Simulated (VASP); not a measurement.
Input of a VASP 6.6.1 run:

File INCAR:

```
ALGO = Normal
EDIFF = 1E-6
ENCUT = 500
GGA = PE
GGA_COMPAT = False
ISIF = 2
ISMEAR = 0
IVDW = 12
LASPH = True
LCHARG = False
LREAL = False
LWAVE = False
NBANDS = 17
NELM = 120
PREC = Accurate
SIGMA = 0.1
```

KPOINTS

```
k-points
0
Gamma
  6 6 6
```

POSCAR

```
PbS
1.0
    0.0000000000      2.9880867000      2.9880867000
    2.9880867000      0.0000000000      2.9880867000
    2.9880867000      2.9880867000      0.0000000000
Pb S
1 1
Direct
    0.5000000000      0.5000000000      0.5000000000
    0.0000000000      0.0000000000      0.0000000000
```

Potentials or basis: VASP PAW PBE potentials, release 64 (Pb_d, S).

The run is started by

```bash
$ cat potpaw_PBE.64/Pb_d/POTCAR potpaw_PBE.64/S/POTCAR > POTCAR
$ mpirun -np 1 vasp_std > vasp.out
```

Question: Predict the band gap on the k mesh.

Answer: 0.45 eV.

Question: Predict the pressure.

Answer: -1.3 GPa.

Caveat: spin-orbit coupling is left out, which moves the levels of the heavy elements. A k mesh can miss the band edges.

The PBE+D3(BJ) single point behind this (2 atoms in its input) took 16 s of wall time on one MPI rank of Intel Xeon 8481C. The host was shared with other jobs.
